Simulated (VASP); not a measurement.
Here is a VASP 6.6.1 calculation.

The input INCAR:

```
ALGO = Fast
EDIFF = 1E-6
ENCUT = 520
GGA = PS
ISIF = 2
ISMEAR = 0
ISYM = 0
KPAR = 4
LASPH = T
LCHARG = F
LREAL = F
LWAVE = F
NBANDS = 36
NELM = 100
PREC = Accurate
SIGMA = 0.15
```

KPOINTS

```
k-points
0
Gamma
  16 16 4
```

POSCAR

```
Sn
1.0
   -1.7265390000      1.7755470000     -2.3383420000
   -1.7265390000     -1.7755470000      2.3383420000
   -1.7265390000      9.4695840000      6.2355786667
Sn
4
Direct
   -0.1458333333     -0.7291666667      0.8750000000
    0.2291666667      0.6458333333      0.1250000000
    0.4375000000      0.1875000000      0.3750000000
    0.6458333333     -0.2708333333      0.6250000000
```

Potentials or basis: VASP PAW PBE potentials, release 64 (Sn_d).

The run is started by

```sh
$ cat potpaw_PBE.64/Sn_d/POTCAR > POTCAR
$ mpirun -np 4 vasp_std > vasp.out
```

Estimate the band gap on the k mesh.

zero (bands 28 and 29 overlap by 7.11 eV).

Predict the pressure.

-3.8 GPa.

Predict the largest force.

0.056 eV/Å.

Forces in eV/Å, atoms in the order of the input:
```
Sn   0.003 -0.049 -0.028
Sn  -0.003  0.048  0.029
Sn  -0.001  0.026  0.000
Sn   0.001 -0.026 -0.001
```

Caveat: the cell differs from its parent crystal (the part above a cut slid along it); the cell stands under tension; the PAW data sets were made with another functional, which shifts forces and pressure a little; spin-orbit coupling is left out, which moves the levels of the heavy elements.

Run time: the PBEsol single point behind this (4 atoms in its input) took 14 min on 4 MPI ranks of virtual AMD Turin. The host was shared with other jobs, which can slow a run.
